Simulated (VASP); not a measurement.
# SrTl2Co2 (I4/mmm) in VASP: single point with r2SCAN

Aim: the single point of SrTl2Co2 with r2SCAN.

Program: VASP 6.6.1. These are calculated values, not measurements. Logs are shortened: lines on timing, memory, paths and dates and some standing lists are left out, and cuts for length are marked.

**1. The cell of the first run**

The structure is tetragonal, space group I4/mmm (No. 139). Conventional cell: a = 4.101 Å, b = 4.101 Å, c = 12.548 Å, α = 90.00°, β = 90.00°, γ = 90.00°. Tl (site symmetry 4mm) has 4 Co at 2.42 Å within 3.2 Å. Within 4.5 Å of Sr (site symmetry 4/mmm) lie 10 Tl at 3.44 to 4.42 Å and 8 Co at 3.75 Å and 4 Sr at 4.10 Å. Within 3.2 Å of Co (site symmetry -4m2) lie 4 Tl at 2.42 Å and 4 Co at 2.90 Å.

**2. Single point, r2SCAN**

Contents of POSCAR:

```
SrTl2Co2
1.0
    0.0000000000      4.1005230000      0.0000000000
    4.1005230000      0.0000000000      0.0000000000
    2.0502610000      2.0502610000     -6.2739950000
Tl Sr Co
2 1 2
Direct
    0.3525000000      0.3525000000      0.2950000000
    0.6475000000      0.6475000000      0.7050000000
    0.0000000000      0.0000000000      0.0000000000
    0.7500000000      0.2500000000      0.5000000000
    0.2500000000      0.7500000000      0.5000000000
```

Contents of INCAR.step1:

```
SYSTEM = SrTl2Co2
PREC = Accurate ; ENCUT = 520
ISMEAR = 1 ; SIGMA = 0.2331
LREAL = .False. ; LASPH = .True.
NELM = 100 ; NBANDS = 35
GGA = PE ; ALGO = Normal
EDIFF = 1E-4 ; LWAVE = .True.
LCHARG = .False.
```

Contents of INCAR.step2:

```
SYSTEM = SrTl2Co2
PREC = Accurate ; ENCUT = 520
EDIFF = 1E-6 ; ISMEAR = 1
SIGMA = 0.2331 ; LREAL = .False.
LASPH = .True. ; NELM = 100
ALGO = Normal ; ISIF = 2
LWAVE = .False. ; LCHARG = .False.
METAGGA = R2SCAN ; LMIXTAU = .True.
NBANDS = 35 ; ISTART = 1
```

Contents of KPOINTS:

```
regular mesh
0
Gamma
  9 9 9
  0 0 0
```

Potentials or basis: VASP PAW PBE potentials, release 64 (Tl_d, Sr_sv, Co).

On the command line:

```console
> cat potpaw_PBE.64/Tl_d/POTCAR potpaw_PBE.64/Sr_sv/POTCAR potpaw_PBE.64/Co/POTCAR > POTCAR
> cp INCAR.step1 INCAR
> mpirun -np 1 vasp_std > vasp.out
> cp INCAR.step2 INCAR
> mpirun -np 1 vasp_std > vasp.out
```

OUTCAR:

```text
SYSTEM = SrTl2Co2
   PREC = Accurate
   ENCUT = 520
   EDIFF = 1E-6
   ISMEAR = 1
   LREAL = .False.
   LASPH = .True.
   NELM = 100
   ISIF = 2
   METAGGA = R2SCAN
   ISTART = 1

 ion  position               nearest neighbor table
   1  0.352  0.352  0.295-   4 2.42   5 2.42   5 2.42   4 2.42   3 3.44   3 3.44   3 3.44   3 3.44
                             2 3.70   2 3.88   2 3.88   2 3.88   2 3.88   3 4.42
   2  0.648  0.648  0.705-   4 2.42   5 2.42   5 2.42   4 2.42   3 3.44   3 3.44   3 3.44   3 3.44
                             1 3.70   1 3.88   1 3.88   1 3.88   1 3.88   3 4.42
   3  0.000  0.000  0.000-   1 3.44   2 3.44   2 3.44   2 3.44   1 3.44   1 3.44   2 3.44   1 3.44
                             5 3.75   4 3.75   5 3.75   4 3.75   4 3.75   5 3.75   5 3.75   4 3.75
   4  0.750  0.250  0.500-   1 2.42   2 2.42   1 2.42   2 2.42   5 2.90   5 2.90   5 2.90   5 2.90
                             3 3.75   3 3.75   3 3.75   3 3.75
   5  0.250  0.750  0.500-   1 2.42   2 2.42   1 2.42   2 2.42   4 2.90   4 2.90   4 2.90   4 2.90
                             3 3.75   3 3.75   3 3.75   3 3.75

  LATTYP: Found a body centered tetragonal cell.
 ALAT       =     4.1005230000
 C/A-ratio  =     3.0600950171

  Lattice vectors:

 A1 = (  -2.0502610000,   2.0502620000,   6.2739950000)
 A2 = (   2.0502620000,  -2.0502610000,   6.2739950000)
 A3 = (   2.0502610000,   2.0502610000,  -6.2739950000)

Analysis of symmetry for initial positions (statically):
=====================================================================
 Subroutine PRICEL returns:
 Original cell was already a primitive cell.

 Routine SETGRP: Setting up the symmetry group for a
 body centered tetragonal supercell.

 Subroutine GETGRP returns: Found 16 space group operations
 (whereof 16 operations were pure point group operations)
 out of a pool of 16 trial point group operations.

The static configuration has the point symmetry D_4h.

Analysis of symmetry for dynamics (positions and initial velocities):
=====================================================================
 Subroutine PRICEL returns:
 Original cell was already a primitive cell.

 Routine SETGRP: Setting up the symmetry group for a
 body centered tetragonal supercell.

 Subroutine GETGRP returns: Found 16 space group operations
 (whereof 16 operations were pure point group operations)
 out of a pool of 16 trial point group operations.

The dynamic configuration has the point symmetry D_4h.

 Subroutine INISYM returns: Found 16 space group operations
 (whereof 16 operations are pure point group operations),
 and found     1 'primitive' translations

----------------------------------------------------------------------------------------

                                     Primitive cell

  volume of cell :     105.4928

  direct lattice vectors                    reciprocal lattice vectors
     0.000000000  4.100523000  0.000000000     0.000000000  0.243871331  0.079694019
     4.100523000  0.000000000  0.000000000     0.243871331  0.000000000  0.079694019
     2.050261000  2.050261000 -6.273995000     0.000000000  0.000000000 -0.159388077

  length of vectors
     4.100523000  4.100523000  6.911595590     0.256562590  0.256562590  0.159388077

  position of ions in fractional coordinates (direct lattice)
     0.352500000  0.352500000  0.295000000
     0.647500000  0.647500000  0.705000000
     0.000000000  0.000000000  0.000000000
     0.750000000  0.250000000  0.500000000
     0.250000000  0.750000000  0.500000000

  ion indices of the primitive-cell ions
   primitive index   ion index
                 1           1
                 2           2
                 3           3
                 4           4
                 5           5

----------------------------------------------------------------------------------------

 KPOINTS: regular mesh

Automatic generation of k-mesh.
 Grid dimensions read from file:
 generate k-points for:    9    9    9

 Generating k-lattice:

  Cartesian coordinates                     Fractional coordinates (reciprocal lattice)
     0.000000000  0.027096815  0.008854891     0.111111111  0.000000000  0.000000000
     0.027096815  0.000000000  0.008854891     0.000000000  0.111111111  0.000000000
     0.000000000  0.000000000 -0.017709786     0.000000000  0.000000000  0.111111111

  Length of vectors
     0.028506954  0.028506954  0.017709786

  Shift w.r.t. Gamma in fractional coordinates (k-lattice)
     0.000000000  0.000000000  0.000000000

 Subroutine IBZKPT returns following result:
 ===========================================

 Found     75 irreducible k-points:

 Following reciprocal coordinates:
            Coordinates               Weight
  0.000000  0.000000  0.000000      1.000000
  0.111111  0.000000  0.000000      8.000000
  0.222222  0.000000  0.000000      8.000000
  0.333333  0.000000  0.000000      8.000000
  0.444444  0.000000  0.000000      8.000000
  0.111111  0.111111  0.000000      8.000000
[... 16 lines left out ...]
 -0.333333  0.333333  0.000000      4.000000
  0.444444  0.444444  0.000000      8.000000
 [... further k-points ...]
   k-points           NKPTS =     75   k-points in BZ     NKDIM =     75   number of bands    NBANDS=     35
   number of dos      NEDOS =    301   number of ions     NIONS =      5
   total plane-waves  NPLWV =  48600
   dimension x,y,z NGX =    30 NGY =   30 NGZ =   54
   dimension x,y,z NGXF=    60 NGYF=   60 NGZF=  108
   ions per type =               2   1   2
   NGX,Y,Z   is equivalent  to a cutoff of  12.16, 12.16, 12.99 a.u.
   NGXF,Y,Z  is equivalent  to a cutoff of  24.33, 24.33, 25.98 a.u.
 SYSTEM =  SrTl2Co2
   PREC   = accura    normal or accurate (medium, high low for compatibility)
   ISTART =      1    job   : 0-new  1-cont  2-samecut
   ICHARG =      0    charge: 1-file 2-atom 10-const
   ISPIN  =      1    spin polarized calculation?
   LNONCOLLINEAR =      F non collinear calculations
   LSORBIT =      F    spin-orbit coupling
   LASPH  =      T    aspherical Exc in radial PAW
   ENCUT  =  520.0 eV  38.22 Ry    6.18 a.u.   7.62  7.62 12.85*2*pi/ulx,y,z
   NELM   =    100;   NELMIN=  2; NELMDL=  0     # of ELM steps
   EDIFF  = 0.1E-05   stopping-criterion for ELM
   LREAL  =      F    real-space projection
   EDIFFG = 0.1E-04   stopping-criterion for IOM
   NSW    =      0    number of steps for IOM
   IBRION =     -1    ionic relax: 0-MD 1-quasi-New 2-CG
   NFREE  =      0    steps in history (QN), initial steepest desc. (CG)
   ISIF   =      2    stress and relaxation
   ISYM   =      2    0-nonsym 1-usesym 2-fastsym
   POTIM  = 0.5000    time-step for ionic-motion
   TEBEG  =    0.0;   TEEND  =   0.0 temperature during run
   PSTRESS=    0.0 pullay stress
   NELECT =      54.0000    total number of electrons
   NUPDOWN=      -1.0000    fix difference up-down
   EMIN   =  10.00;   EMAX   =-10.00  energy-range for DOS
   EFERMI =   0.00;   METHOD = LEGACY
   ISMEAR =     1;   SIGMA  =   0.23  broadening in eV -4-tet -1-fermi 0-gaus
   EFERMI_NEDOS =   21; number of points for ismear=-14 and -15
   IALGO  =     38    algorithm
   IMIX   =      4    mixing-type and parameters
     AMIX     =   0.40;   BMIX     =  1.00
     AMIX_MAG =   1.60;   BMIX_MAG =  1.00
  volume/ion in A,a.u.               =      21.10       142.38
  Fermi-wavevector in a.u.,A,eV,Ry     =   1.309579  2.474746 23.333970  1.714998
  Thomas-Fermi vector in A             =   2.440169
   LORBIT       =      0    0 simple, 1 ext, 2 COOP (PROOUT), +10 PAW based schemes
   METAGGA = R2SCAN    functional components
   LHFCALC =     F    Hartree Fock is set to
   AEXX    =    0.0000 exact exchange contribution
   IVDW    =     0    specifies the selected vdW correction
   LEPSILON=     F    determine dielectric tensor
   LRPA    =     F    only Hartree local field effects (RPA)
 non-spin polarized calculation
 Methfessel and Paxton  Order N= 1 SIGMA  =   0.23
  energy-cutoff  :      520.00
  volume of cell :      105.49
 maximum number of plane-waves:      2861
   NGX = 15   NGY = 15   NGZ = 25

 number of electron      54.0000005 magnetization

 Free energy of the ion-electron system (eV)
  ---------------------------------------------------
  ext. energy  EPLUGINS =         0.00000000
  ---------------------------------------------------
  free energy    TOTEN  =      -145.32431425 eV

  energy without entropy =     -145.34697306  energy(sigma->0) =     -145.33186719

 E-fermi :   6.5226     XC(G=0): -11.4581

 val. band max:        6.5208077506   @ k =   0.4444   0.0000   0.2222
 cond. band min:       6.5255973479   @ k =   0.3333   0.0000   0.1111
 fundamental gap:      0.0047895974
 Fermi energy:         6.5226292896

 k-point     1 :       0.0000    0.0000    0.0000
  band No.  band energies     occupation
      1     -30.5429      2.00000
      2     -11.9318      2.00000
      3     -11.9318      2.00000
      4     -11.9041      2.00000
      5      -5.5456      2.00000
      6      -5.4610      2.00000
[... 27 lines left out ...]
     34      11.9128      0.00000
     35      12.8454      0.00000

 k-point     2 :       0.1111    0.0000    0.0000
  band No.  band energies     occupation
      1     -30.5419      2.00000
      2     -11.9539      2.00000
      3     -11.9299      2.00000
      4     -11.9007      2.00000
      5      -5.5332      2.00000
      6      -5.4510      2.00000
[... 27 lines left out ...]
     34      12.0567      0.00000
     35      12.5921      0.00000

 k-point     3 :       0.2222    0.0000    0.0000
  band No.  band energies     occupation
      1     -30.5393      2.00000
      2     -12.0089      2.00000
      3     -11.9249      2.00000
      4     -11.8920      2.00000
      5      -5.5042      2.00000
      6      -5.4341      2.00000
[... 27 lines left out ...]
     34      11.7105      0.00000
     35      12.5800      0.00000
[... 723 lines left out ...]
 k-point    23 :      -0.3333    0.3333    0.0000
  band No.  band energies     occupation
      1     -30.5298      2.00000
      2     -12.0521      2.00000
      3     -12.0459      2.00000
      4     -11.8669      2.00000
      5      -5.5436      2.00000
      6      -5.5032      2.00000
[... 27 lines left out ...]
     34      11.4826      0.00000
     35      12.1446      0.00000

 k-point    24 :       0.4444    0.4444    0.0000
  band No.  band energies     occupation
      1     -30.5261      2.00000
      2     -12.0796      2.00000
      3     -12.0787      2.00000
      4     -11.8594      2.00000
      5      -5.5688      2.00000
      6      -5.5349      2.00000
[... 27 lines left out ...]
     34      11.9765      0.00000
     35      12.2576      0.00000

 [... further k-points ...]

------------------------ aborting loop because EDIFF is reached ----------------------------------------

  FORCE on cell =-STRESS in cart. coord.  units (eV):
  Direction    XX          YY          ZZ          XY          YZ          ZX
  --------------------------------------------------------------------------------------
  -------------------------------------------------------------------------------------
  Total        8.0442328      8.0442328      3.5075825      0.0000000      0.0000003      0.0000003
  in kB      122.1722417    122.1722417     53.2716070      0.0000000      0.0000042      0.0000042
  external PRESSURE =      99.2053635 kB  Pullay stress =       0.0000000 kB

 VOLUME and BASIS-vectors are now :
 -----------------------------------------------------------------------------
  energy-cutoff  :      520.00
  volume of cell :      105.49
      direct lattice vectors                 reciprocal lattice vectors
     0.000000000  4.100523000  0.000000000     0.000000000  0.243871331  0.079694019
     4.100523000  0.000000000  0.000000000     0.243871331  0.000000000  0.079694019
     2.050261000  2.050261000 -6.273995000     0.000000000  0.000000000 -0.159388077

 POSITION                                       TOTAL-FORCE (eV/Angst)
 -----------------------------------------------------------------------------------
      2.05026      2.05026     -1.85083         0.000000      0.000000      2.337927
      4.10052      4.10052     -4.42317        -0.000000     -0.000000     -2.337927
      0.00000      0.00000      0.00000         0.000000     -0.000000     -0.000000
      2.05026      4.10052     -3.13700         0.000000      0.000000     -0.000000
      4.10052      2.05026     -3.13700        -0.000000     -0.000000     -0.000000
 -----------------------------------------------------------------------------------
    total drift:                                0.000000     -0.000000     -0.000000

  FREE ENERGIE OF THE ION-ELECTRON SYSTEM (eV)
  ---------------------------------------------------
  free  energy   TOTEN  =      -145.3243142538 eV

  energy  without entropy=     -145.3469730557  energy(sigma->0) =     -145.33186719
```

Wall time 8.5 min (1 thread of Intel Xeon 6975P-C (Granite Rapids), shared host); peak memory 0.41 GiB.

What came out:

```yaml
Free_energy: -145.3243 eV
Pressure: 9.9 GPa
Largest_force: 2.338 eV/Å
Band_gap_on_the_k_mesh: zero (bands 27 and 28 overlap by 1.17 eV)
```

Forces on the atoms (eV/Å):
```
Tl   0.000  0.000  2.338
Tl   0.000  0.000 -2.338
Sr   0.000  0.000  0.000
Co   0.000  0.000  0.000
Co   0.000  0.000  0.000
```

Stress tensor (GPa, compression positive):
```
12.22  0.00  0.00
 0.00 12.22  0.00
 0.00  0.00  5.33
```

Levels at points of the mesh, in eV from the Fermi level:
| k point | band 23 | band 24 | band 25 | band 26 | band 27 | band 28 | band 29 | band 30 | band 31 | band 32 |
| --- | --- | --- | --- | --- | --- | --- | --- | --- | --- | --- |
| (0.00, 0.00, 0.00) | -0.56 | -0.37 | -0.17 | -0.12 | 0.46 | 0.73 | 0.73 | 1.79 | 4.98 | 5.22 |

Caveat: the stress differs along the axes, from 5 to 12 GPa; the PAW data sets were made with another functional, which shifts forces and pressure a little; spin-orbit coupling is left out, which moves the levels of the heavy elements; the run has no spin polarisation.
